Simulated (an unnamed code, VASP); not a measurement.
**BaO: VASP beside the unnamed code**

```
Ba O
1.0
     0.00000    2.74518    2.74518
     2.74518    0.00000    2.74518
     2.74518    2.74518    0.00000
Ba O
1 1
Direct
  0.00000 0.00000 0.00000
  0.50000 0.50000 0.50000
```

Alike in both runs: functional PBEsol; k mesh 8 × 8 × 8; no spin polarisation.

The unnamed code relaxed the structure, and its values are those at the end. VASP's run is a single point on that final structure, the one shown.

```csv
,VASP,unnamed code
version,VASP 6.6.1,unnamed code
potentials or method,"VASP PAW PBE potentials, release 64 (Ba_sv, O_h)","PAW with the unnamed code's default frozen-core files, scalar-relativistic"
plane-wave cutoff (eV),1340,420
occupations,"gaussian, width 0.01 eV",fixed
valence electrons in the cell,16,16
```

|  | VASP | unnamed code | unnamed code less VASP |
| --- | --- | --- | --- |
| pressure (GPa) | 1.8 | 0.0 | -1.85 |

VASP's potentials were made for PBE, not for PBEsol.

Spin-orbit coupling is off throughout.

How long it took:

- unnamed code: 2.8 s of wall time on 1 thread of an Intel Xeon Platinum 8488C (Sapphire Rapids), started by `dft run input.yaml --threads 1 --pin off --max-ram 3072MiB --backend cpu --events-out ev --progress --plain --runs-dir out`.

Each run was timed once on a shared host, so it is rough. The unnamed code's time covers its whole relaxation, of 4 steps. The unnamed code was a development build.
